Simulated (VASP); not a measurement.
Input of a VASP 6.6.1 run:

POSCAR

```
CuI
1.0
    0.0000000000      3.0315000000      3.0315000000
    3.0315000000      0.0000000000      3.0315000000
    3.0315000000      3.0315000000      0.0000000000
Cu I
1 1
Direct
    0.2500000000      0.2500000000      0.2500000000
    0.0000000000      0.0000000000      0.0000000000
```

INCAR.step1

```
SYSTEM = CuI
  PREC = Accurate
  ENCUT = 660
  ISMEAR = 0
  SIGMA = 0.01
  LREAL = .FALSE.
  LASPH = .TRUE.
  NELM = 120
  GGA = PE
  ALGO = Normal
  EDIFF = 1E-5
  LWAVE = .TRUE.
  LCHARG = .FALSE.
  GGA_COMPAT = .FALSE.
  IBRION = 2
  ISIF = 3
  EDIFFG = -0.005
  NELMIN = 4
  NSW = 100
```

Contents of INCAR.step2:

```
SYSTEM = CuI
  PREC = Accurate
  ENCUT = 660
  EDIFF = 1E-7
  ISMEAR = 0
  SIGMA = 0.01
  LREAL = .FALSE.
  LASPH = .TRUE.
  NELM = 120
  ALGO = Normal
  ISIF = 3
  LWAVE = .FALSE.
  LCHARG = .FALSE.
  METAGGA = R2SCAN
  LMIXTAU = .TRUE.
  IBRION = 2
  NSW = 80
  EDIFFG = -0.05
  ISTART = 1
  GGA_COMPAT = .FALSE.
  NELMIN = 4
```

The input KPOINTS:

```
regular mesh
0
G
  6 6 6
  0 0 0
```

Potentials or basis: VASP PAW PBE potentials, release 64 (Cu, I).

Launch:

```sh
$ cat potpaw_PBE.64/Cu/POTCAR potpaw_PBE.64/I/POTCAR > POTCAR
$ cp INCAR.step1 INCAR
$ mpirun -np 1 vasp_std > vasp.out
$ cp INCAR.step2 INCAR
$ mpirun -np 1 vasp_std > vasp.out
```

Problem. Estimate the band gap on the k mesh.

Solution. 1.68 eV.

Problem. What does it give for the relaxed volume?

Solution. 27.26 Å³/atom.

Problem. Predict the relaxed cell.

Solution. a = 4.256 Å, b = 4.256 Å, c = 4.256 Å, α = 60.00°, β = 60.00°, γ = 60.00°.

Problem. Estimate the space group after relaxing (to 0.1 Å).

Solution. F-43m (No. 216).

Final structure:
```
Cu I
1.0
     0.00000    3.00943    3.00943
     3.00943    0.00000    3.00943
     3.00943    3.00943    0.00000
Cu I
1 1
Cartesian
  1.5047 1.5047 1.5047
  6.0189 6.0189 6.0189
```

Caveat: the PAW data sets were made with another functional, which shifts forces and pressure a little; spin-orbit coupling is left out, which moves the levels of the heavy elements. r2SCAN opens gaps a little over a GGA but as a rule still falls short of measured ones.

The r2SCAN cell relaxation behind this (2 atoms in its input) needed 2.8 min (wall time) on one MPI rank of Intel Xeon 8481C. The host was shared with other jobs, which can slow a run.
